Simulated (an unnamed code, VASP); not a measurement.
# One calculation of AlInAsP3, two programs

INCAR

```
  ALGO = Normal
  EDIFF = 1E-6
  ENCUT = 500
  GGA = PE
  GGA_COMPAT = False
  ISIF = 2
  ISMEAR = 0
  LASPH = True
  LCHARG = True
  LELF = True
  LREAL = False
  LVHAR = True
  LWAVE = False
  NBANDS = 27
  NELM = 120
  PREC = Accurate
  SIGMA = 0.1
```

Contents of KPOINTS:

```
k-points
0
Gamma
  6 6 2
```

The input POSCAR:

```
AlInAsP3
1.0
    4.1694739300      0.0000000000      0.0000000000
   -2.0847369700      3.6108703400      0.0000000000
    0.0000000000      0.0000000000      8.5906001100
Al In P As
1 1 3 1
Direct
    0.0000000000      0.0000000000      0.0000000000
    0.3333333300      0.6666666700      0.0000000000
    0.6666666700      0.3333333300      0.7263691900
    0.6666666700      0.3333333300      0.2736308100
    0.3333333300      0.6666666700      0.5000000000
    0.6666666700      0.3333333300      0.0000000000
```

Input for the unnamed code:

```yaml
crystal:
  lattice:
    - [4.16947393, 0.0, 0.0]
    - [-2.08473697, 3.61087034, 0.0]
    - [0.0, 0.0, 8.59060011]
  atoms:
    - { symbol: Al, position: [0.0, 0.0, 0.0] }
    - { symbol: In, position: [0.33333333, 0.66666667, 0.0] }
    - { symbol: P, position: [0.66666667, 0.33333333, 0.72636919] }
    - { symbol: P, position: [0.66666667, 0.33333333, 0.27363081] }
    - { symbol: P, position: [0.33333333, 0.66666667, 0.5] }
    - { symbol: As, position: [0.66666667, 0.33333333, 0.0] }
basis:
  ecutwfc: 420
kpoints:
  mp_grid: { grid: [6, 6, 2] }
hamiltonian:
  xc: pbe
scf:
  occupations: { method: gaussian, width: 0.1 }
  lower_state_search: "off"
output:
  forces: true
  stress: true
  eigenvalues: true
```

Alike in both runs: task single point; functional PBE; k mesh 6 × 6 × 2; occupations gaussian, width 0.1 eV; no spin polarisation.

|  | VASP | unnamed code |
| --- | --- | --- |
| version | VASP 6.6.1 | unnamed code |
| potentials or method | VASP PAW PBE potentials, release 64 (Al, In_d, P, As) | scalar-relativistic, plane waves, PAW |
| plane-wave cutoff (eV) | 500 | 420 |
| valence electrons in the cell | 36 | 46 |

VASP gave:

```
gap on the k mesh at the Fermi level (eV)                     : none
pressure (GPa)                                                : 20.5
traceless stress, the component that is largest in VASP (GPa) : -26.28
rms of the force components (eV/Å)                            : 0.717
```

Problem. Estimate the unnamed code's values.

Solution. gap on the k mesh at the Fermi level (eV): none; pressure (GPa): 20.3; traceless stress, the component that is largest in VASP (GPa): -26.20; rms of the force components (eV/Å): 0.712.

Atom by atom the forces differ by 0.005 eV/Å (rms over components). A gap of «none» marks a metal or a gap that the smearing closes. VASP's potentials hold 36 valence electrons a cell and the unnamed code's 46, so a difference there can come from the potentials and not from the codes.

The k mesh is coarse, so the values compare programs but aren't converged.

Time and hardware:

- unnamed code: 12 s of wall time on 1 thread of an Intel Xeon at 2.5 GHz (Skylake/Cascade Lake), started by `dft run input.yaml --threads 1 --pin off --max-ram 2560MiB --backend cpu --events-out ev --progress --plain --runs-dir out`.

Each time is that of a single run on a shared host, so it is rough. A time includes anything else that the run computed. The unnamed code was a development build. These times show the scale of the cost.
